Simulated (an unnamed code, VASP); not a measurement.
One calculation of RbZnBr3, two programs

```
CELL_PARAMETERS angstrom
5.38385 0.00000 0.00000
0.00000 5.38385 0.00000
0.00000 0.00000 5.38385
ATOMIC_POSITIONS crystal
Rb 0.00000 0.00000 0.00000
Zn 0.50000 0.50000 0.50000
Br 0.50000 0.50000 0.00000
Br 0.50000 0.00000 0.50000
Br 0.00000 0.50000 0.50000
```

Alike in both runs: task single point; functional PBE; k mesh 4 × 4 × 4; occupations gaussian, width 0.05 eV; no spin polarisation.

```csv
,VASP,unnamed code
version,VASP 6.6.1,unnamed code
potentials or method,"VASP PAW PBE potentials, release 64 (Rb_sv, Zn, Br)","scalar-relativistic, plane waves, PAW"
plane-wave cutoff (eV),500,420
valence electrons in the cell,42,42
```

|  | VASP | unnamed code | unnamed code less VASP |
| --- | --- | --- | --- |
| gap on the k mesh at the Fermi level (eV) | 0.06 | 0.06 | +0.003 |
| least direct gap on the mesh (eV) | 0.49 | 0.49 | +0.005 |
| pressure (GPa) | -0.8 | -0.9 | -0.05 |

The functional is the same, so the differences come from potentials, cutoffs and numerics.

Cost of the runs:

- unnamed code: 5.6 s of wall time on 1 thread of an Arm Neoverse N1, started by `dft run input.yaml --threads 1 --pin off --max-ram 1228MiB --backend cpu --events-out ev --progress --plain --runs-dir out`.

Each time is that of a single run on a shared host, so it is rough. A run may also have computed things that aren't shown. The unnamed code was a development build. These times show the scale of the cost.
